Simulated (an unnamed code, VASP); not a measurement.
Two plane-wave programs on MgTe4

```
Mg Te
1.0
     5.25294    0.00000    0.00000
     0.00000    5.25294    0.00000
     0.00000    0.00000    5.25294
Mg Te
1 4
Direct
  0.00000 0.00000 0.00000
  0.50000 0.50000 0.50000
  0.00000 0.50000 0.50000
  0.50000 0.00000 0.50000
  0.50000 0.50000 0.00000
```

Change from the starting cell: species swapped into the Mn4N type (Pm-3m, No. 221).

Alike in both runs: task relaxation of cell and atoms; functional PBE; k mesh 4 × 4 × 4; occupations gaussian, width 0.1 eV; no spin polarisation.

|  | VASP | unnamed code |
| --- | --- | --- |
| version | VASP 6.6.1 | unnamed code |
| potentials or method | VASP PAW PBE potentials, release 64 (Mg, Te), cutoff 600 eV | scalar-relativistic, plane waves, PAW |
| valence electrons in the cell | 26 | 74 |

|  | VASP | unnamed code | unnamed code less VASP |
| --- | --- | --- | --- |
| gap on the k mesh at the Fermi level, each at its own relaxed structure (eV) | none | none | - |
| relaxed volume (Å³/atom) | 38.65 | 38.78 | +0.125 |
| relaxed cell length with the largest relative difference (Å) | 5.782 | 5.788 | +0.0062 |

A gap of «none» marks a metal or a gap that the smearing closes. VASP's potentials hold 26 valence electrons a cell and the unnamed code's 74, so a difference there can come from the potentials and not from the codes.

Spin-orbit coupling is off throughout. Noted on VASP's run: the volume moved by over 15 %.

Time and hardware:

|  | VASP | unnamed code |
| --- | --- | --- |
| wall time | not given | 74 s |
| run on | 1 core | 1 thread |
| processor | AMD EPYC 7R13 | Intel Xeon at 2.5 GHz (Skylake/Cascade Lake) |
| launch command | `mpirun -np 1 vasp_std > vasp.out` | `dft run input.yaml --threads 1 --pin off --max-ram 2560MiB --backend cpu --events-out ev --progress --plain --runs-dir out` |

Each time is that of a single run on a host shared with other jobs, which can slow it. The unnamed code's time covers its whole relaxation, of 7 steps. The unnamed code was a development build. These times show the scale of the cost.
